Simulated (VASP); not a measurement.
# In4SbAs3 (Cm) in VASP: single point with PBE

Aim: the single point of In4SbAs3 with PBE.

Program: VASP 6.6.1. These are calculated values, not measurements. Logs are shortened: lines on timing, memory, paths and dates and some standing lists are left out, and cuts for length are marked.

## 1. The cell of the first run

The structure is monoclinic, space group Cm (No. 8). The conventional cell has a = 16.316 Å, b = 4.392 Å, c = 7.602 Å, α = 90.00°, β = 117.71°, γ = 90.00°. As (site symmetry m) has 4 In at 2.66 to 2.69 Å within 3.5 Å. Within 3.5 Å of As (site symmetry m) lie 4 In at 2.64 to 2.69 Å. As (site symmetry m) has 4 In at 2.65 to 2.68 Å within 3.5 Å. In (site symmetry m) has 3 As at 2.66 Å and 1 Sb at 2.79 Å within 3.5 Å. Within 3.5 Å of In (site symmetry m) lie 4 As at 2.68 to 2.69 Å. Within 3.5 Å of In (site symmetry m) lie 2 As at 2.64 to 2.65 Å and 2 Sb at 2.77 Å. Within 3.5 Å of In (site symmetry m) lie 3 As at 2.66 to 2.67 Å and 1 Sb at 2.80 Å. Sb (site symmetry m) has 4 In at 2.77 to 2.80 Å within 3.7 Å.

## 2. Single point, PBE

File INCAR:

```
PREC     = Accurate       # precision mode
ENCUT    = 520            # plane-wave cutoff, eV
EDIFF    = 1E-7           # SCF threshold, eV
ISMEAR   = -1             # smearing method
SIGMA    = 0.02           # smearing width, eV
LREAL    = False          # projectors in reciprocal space
LASPH    = True           # aspherical terms in the spheres
NELM     = 60             # most SCF steps
ALGO     = Normal         # electronic algorithm
ISIF     = 2              # what is computed and relaxed
LWAVE    = False          # write WAVECAR
LCHARG   = False          # write CHGCAR
GGA      = PE             # functional
NBANDS   = 46             # bands
```

File KPOINTS:

```
Automatic mesh
0
Gamma
  6 6 4
```

File POSCAR:

```
In4SbAs3
1.0
    8.1577911798     -2.1959217053      0.0281163783
    8.1577911798      2.1959217053      0.0281163783
   -3.5581658991      0.0000000000      6.7173941487
As In Sb
3 4 1
Direct
    1.0037580447      1.0037580447      0.6705110754
    0.7503193698      0.7503193698      0.0853260815
    0.4958914760      0.4958914760      0.1636063570
    0.1878073185      0.1878073185      0.8648968030
    0.9367967234      0.9367967234      0.2733990543
    0.6793980616      0.6793980616      0.3343952576
    0.4450070269      0.4450070269      0.7761955943
    0.2510219790      0.2510219790      0.5816697766
```

Potentials or basis: VASP PAW PBE potentials, release 64 (As, In_d, Sb).

Run with:

```
> cat potpaw_PBE.64/As/POTCAR potpaw_PBE.64/In_d/POTCAR potpaw_PBE.64/Sb/POTCAR > POTCAR
> mpirun -np 1 vasp_std > vasp.out
```

OUTCAR:

```text
PREC = Accurate
   ENCUT = 520
   EDIFF = 1E-7
   ISMEAR = -1
   LREAL = False
   LASPH = True
   NELM = 60
   ISIF = 2
   GGA = PE

 ion  position               nearest neighbor table
   1  0.004  0.004  0.671-   4 2.66   7 2.67   7 2.67   5 2.69
   2  0.750  0.750  0.085-   6 2.64   4 2.66   4 2.66   5 2.69
   3  0.496  0.496  0.164-   6 2.65   7 2.66   5 2.68   5 2.68
   4  0.188  0.188  0.865-   1 2.66   2 2.66   2 2.66   8 2.79
   5  0.937  0.937  0.273-   3 2.68   3 2.68   1 2.69   2 2.69
   6  0.679  0.679  0.334-   2 2.64   3 2.65   8 2.77   8 2.77
   7  0.445  0.445  0.776-   3 2.66   1 2.67   1 2.67   8 2.80
   8  0.251  0.251  0.582-   6 2.77   6 2.77   4 2.79   7 2.80

  LATTYP: Found a base centered monoclinic cell.
 ALAT       =    16.3156792643
 B/A-ratio  =     0.2691793176
 C/A-ratio  =     0.4659060755
 COS(beta)  =    -0.4650343346

  Lattice vectors:

 A1 = (   8.1577911798,  -2.1959217053,   0.0281163783)
 A2 = (   8.1577911798,   2.1959217053,   0.0281163783)
 A3 = (  -3.5581658991,   0.0000000000,   6.7173941487)

Analysis of symmetry for initial positions (statically):
=====================================================================
 Subroutine PRICEL returns:
 Original cell was already a primitive cell.

 Routine SETGRP: Setting up the symmetry group for a
 base centered monoclinic supercell.

 Subroutine GETGRP returns: Found  2 space group operations
 (whereof  2 operations were pure point group operations)
 out of a pool of  4 trial point group operations.

The static configuration has the point symmetry C_1h.

Analysis of symmetry for dynamics (positions and initial velocities):
=====================================================================
 Subroutine PRICEL returns:
 Original cell was already a primitive cell.

 Routine SETGRP: Setting up the symmetry group for a
 base centered monoclinic supercell.

 Subroutine GETGRP returns: Found  2 space group operations
 (whereof  2 operations were pure point group operations)
 out of a pool of  4 trial point group operations.

The dynamic configuration has the point symmetry C_1h.

 Subroutine INISYM returns: Found  2 space group operations
 (whereof  2 operations are pure point group operations),
 and found     1 'primitive' translations

----------------------------------------------------------------------------------------

                                     Primitive cell

  volume of cell :     241.1084

  direct lattice vectors                    reciprocal lattice vectors
     8.157791180 -2.195921705  0.028116378     0.061179410 -0.227694821  0.032406389
     8.157791180  2.195921705  0.028116378     0.061179410  0.227694821  0.032406389
    -3.558165899  0.000000000  6.717394149    -0.000512146  0.000000000  0.148595970

  length of vectors
     8.448219907  8.448219907  7.601574095     0.237987449  0.237987449  0.148596853

  position of ions in fractional coordinates (direct lattice)
     0.003758045  0.003758045  0.670511075
     0.750319370  0.750319370  0.085326081
     0.495891476  0.495891476  0.163606357
     0.187807318  0.187807318  0.864896803
     0.936796723  0.936796723  0.273399054
     0.679398062  0.679398062  0.334395258
     0.445007027  0.445007027  0.776195594
     0.251021979  0.251021979  0.581669777

  ion indices of the primitive-cell ions
   primitive index   ion index
                 1           1
                 2           2
                 3           3
                 4           4
                 5           5
                 6           6
                 7           7
                 8           8

----------------------------------------------------------------------------------------

 KPOINTS: Automatic mesh

Automatic generation of k-mesh.
 Grid dimensions read from file:
 generate k-points for:    6    6    4

 Generating k-lattice:

  Cartesian coordinates                     Fractional coordinates (reciprocal lattice)
     0.010196568 -0.037949137  0.005401065     0.166666667  0.000000000 -0.000000000
     0.010196568  0.037949137  0.005401065     0.000000000  0.166666667 -0.000000000
    -0.000128037  0.000000000  0.037148993     0.000000000  0.000000000  0.250000000

  Length of vectors
     0.039664575  0.039664575  0.037149213

  Shift w.r.t. Gamma in fractional coordinates (k-lattice)
     0.000000000  0.000000000  0.000000000

 Subroutine IBZKPT returns following result:
 ===========================================

 Found     47 irreducible k-points:

 Following reciprocal coordinates:
            Coordinates               Weight
  0.000000  0.000000  0.000000      1.000000
  0.166667  0.000000  0.000000      4.000000
  0.333333  0.000000  0.000000      4.000000
  0.500000  0.000000  0.000000      2.000000
  0.166667  0.166667  0.000000      2.000000
  0.333333  0.166667  0.000000      4.000000
[... 16 lines left out ...]
 -0.333333  0.166667  0.250000      4.000000
 -0.166667  0.166667  0.250000      4.000000
 [... further k-points ...]
   k-points           NKPTS =     47   k-points in BZ     NKDIM =     47   number of bands    NBANDS=     46
   number of dos      NEDOS =    301   number of ions     NIONS =      8
   total plane-waves  NPLWV = 245760
   dimension x,y,z NGX =    64 NGY =   64 NGZ =   60
   dimension x,y,z NGXF=   128 NGYF=  128 NGZF=  120
   ions per type =               3   4   1
   NGX,Y,Z   is equivalent  to a cutoff of  12.59, 12.59, 13.12 a.u.
   NGXF,Y,Z  is equivalent  to a cutoff of  25.19, 25.19, 26.24 a.u.
 SYSTEM =  unknown system
   PREC   = accura    normal or accurate (medium, high low for compatibility)
   ISTART =      0    job   : 0-new  1-cont  2-samecut
   ICHARG =      2    charge: 1-file 2-atom 10-const
   ISPIN  =      1    spin polarized calculation?
   LNONCOLLINEAR =      F non collinear calculations
   LSORBIT =      F    spin-orbit coupling
   LASPH  =      T    aspherical Exc in radial PAW
   ENCUT  =  520.0 eV  38.22 Ry    6.18 a.u.  15.71 15.71 14.13*2*pi/ulx,y,z
   NELM   =     60;   NELMIN=  2; NELMDL= -5     # of ELM steps
   EDIFF  = 0.1E-06   stopping-criterion for ELM
   LREAL  =      F    real-space projection
   EDIFFG = 0.1E-05   stopping-criterion for IOM
   NSW    =      0    number of steps for IOM
   IBRION =     -1    ionic relax: 0-MD 1-quasi-New 2-CG
   NFREE  =      0    steps in history (QN), initial steepest desc. (CG)
   ISIF   =      2    stress and relaxation
   ISYM   =      2    0-nonsym 1-usesym 2-fastsym
   POTIM  = 0.5000    time-step for ionic-motion
   TEBEG  =    0.0;   TEEND  =   0.0 temperature during run
   PSTRESS=    0.0 pullay stress
   NELECT =      72.0000    total number of electrons
   NUPDOWN=      -1.0000    fix difference up-down
   EMIN   =  10.00;   EMAX   =-10.00  energy-range for DOS
   EFERMI =   0.00;   METHOD = LEGACY
   ISMEAR =    -1;   SIGMA  =   0.02  broadening in eV -4-tet -1-fermi 0-gaus
   EFERMI_NEDOS =   21; number of points for ismear=-14 and -15
   IALGO  =     38    algorithm
   IMIX   =      4    mixing-type and parameters
     AMIX     =   0.40;   BMIX     =  1.00
     AMIX_MAG =   1.60;   BMIX_MAG =  1.00
  volume/ion in A,a.u.               =      30.14       203.39
  Fermi-wavevector in a.u.,A,eV,Ry     =   1.094246  2.067825 16.291259  1.197374
  Thomas-Fermi vector in A             =   2.230547
   LORBIT       =      0    0 simple, 1 ext, 2 COOP (PROOUT), +10 PAW based schemes
   GGA     = PE    functional components
   LHFCALC =     F    Hartree Fock is set to
   AEXX    =    0.0000 exact exchange contribution
   IVDW    =     0    specifies the selected vdW correction
   LEPSILON=     F    determine dielectric tensor
   LRPA    =     F    only Hartree local field effects (RPA)
 non-spin polarized calculation
  energy-cutoff  :      520.00
  volume of cell :      241.11
 maximum number of plane-waves:      6521
   NGX = 31   NGY = 31   NGZ = 29

 number of electron      72.0000006 magnetization

 Free energy of the ion-electron system (eV)
  ---------------------------------------------------
  ext. energy  EPLUGINS =         0.00000000
  ---------------------------------------------------
  free energy    TOTEN  =       -29.83422883 eV

  energy without entropy =      -29.83380561  energy(sigma->0) =      -29.83401722

 E-fermi :   4.5214     XC(G=0):  -8.8412

 val. band max:        4.4810497614   @ k =   0.0000   0.0000   0.0000
 cond. band min:       4.5408811852   @ k =   0.0000   0.0000   0.0000
 fundamental gap:      0.0598314238
 Fermi energy:         4.5213640282

 k-point     1 :       0.0000    0.0000    0.0000
  band No.  band energies     occupation
      1     -10.1992      2.00000
      2     -10.1669      2.00000
      3     -10.0953      2.00000
      4     -10.0948      2.00000
      5     -10.0691      2.00000
      6     -10.0379      2.00000
[... 38 lines left out ...]
     45       8.2050      0.00000
     46       9.4249      0.00000

 k-point     2 :       0.1667    0.0000    0.0000
  band No.  band energies     occupation
      1     -10.1971      2.00000
      2     -10.1696      2.00000
      3     -10.1183      2.00000
      4     -10.0796      2.00000
      5     -10.0641      2.00000
      6     -10.0355      2.00000
[... 38 lines left out ...]
     45       8.5750      0.00000
     46       8.9827      0.00000

 k-point     3 :       0.3333    0.0000    0.0000
  band No.  band energies     occupation
      1     -10.1978      2.00000
      2     -10.1778      2.00000
      3     -10.1417      2.00000
      4     -10.0721      2.00000
      5     -10.0591      2.00000
      6     -10.0344      2.00000
[... 1018 lines left out ...]
     45       9.2210      0.00000
     46       9.6020      0.00000

 k-point    24 :      -0.1667    0.1667    0.2500
  band No.  band energies     occupation
      1     -10.1990      2.00000
      2     -10.1802      2.00000
      3     -10.1431      2.00000
      4     -10.0721      2.00000
      5     -10.0585      2.00000
      6     -10.0346      2.00000
[... 38 lines left out ...]
     45       8.8779      0.00000
     46       9.1384      0.00000

 [... further k-points ...]

------------------------ aborting loop because EDIFF is reached ----------------------------------------

  FORCE on cell =-STRESS in cart. coord.  units (eV):
  Direction    XX          YY          ZZ          XY          YZ          ZX
  --------------------------------------------------------------------------------------
  -------------------------------------------------------------------------------------
  Total        2.7436349      2.7696991      2.7330437      0.0000000      0.0000000     -0.0011120
  in kB       18.2315881     18.4047863     18.1612092      0.0000000      0.0000000     -0.0073890
  external PRESSURE =      18.2658612 kB  Pullay stress =       0.0000000 kB

 VOLUME and BASIS-vectors are now :
 -----------------------------------------------------------------------------
  energy-cutoff  :      520.00
  volume of cell :      241.11
      direct lattice vectors                 reciprocal lattice vectors
     8.157791180 -2.195921705  0.028116378     0.061179410 -0.227694821  0.032406389
     8.157791180  2.195921705  0.028116378     0.061179410  0.227694821  0.032406389
    -3.558165899  0.000000000  6.717394149    -0.000512146  0.000000000  0.148595970

 POSITION                                       TOTAL-FORCE (eV/Angst)
 -----------------------------------------------------------------------------------
     -2.32447      0.00000      4.50430        -0.002031      0.000000     -0.014382
     11.93829      0.00000      0.61536         0.019171      0.000000      0.000213
      7.50862      0.00000      1.12689        -0.024450      0.000000     -0.000682
     -0.01326      0.00000      5.82041         0.011022      0.000000     -0.002216
     14.31158      0.00000      1.88921         0.000365      0.000000      0.006288
      9.89494      0.00000      2.28447        -0.008353      0.000000      0.006546
      4.49872      0.00000      5.23904        -0.004525      0.000000     -0.005752
      2.02589      0.00000      3.92142         0.008801      0.000000      0.009984
 -----------------------------------------------------------------------------------
    total drift:                                0.000657     -0.000000      0.000914

  FREE ENERGIE OF THE ION-ELECTRON SYSTEM (eV)
  ---------------------------------------------------
  free  energy   TOTEN  =       -29.8342288276 eV

  energy  without entropy=      -29.8338056122  energy(sigma->0) =      -29.83401722
```

It took 28 min on 1 thread of Intel Xeon 8259CL, shared host; peak memory 0.8 GiB.

What came out:

| Item | Value |
| --- | --- |
| Free energy | -29.8342 eV |
| Pressure | 1.8 GPa |
| Largest force | 0.024 eV/Å |
| Band gap on the k mesh | 0.06 eV |

Forces in eV/Å, atoms in the order of the input:
```
As  -0.002  0.000 -0.014
As   0.019  0.000  0.000
As  -0.024  0.000 -0.001
In   0.011  0.000 -0.002
In   0.000  0.000  0.006
In  -0.008  0.000  0.007
In  -0.005  0.000 -0.006
Sb   0.009  0.000  0.010
```

Caveat: semilocal functionals underestimate gaps, and a narrow one can read as zero; spin-orbit coupling is left out, which moves the levels of the heavy elements. A k mesh can miss the band edges.
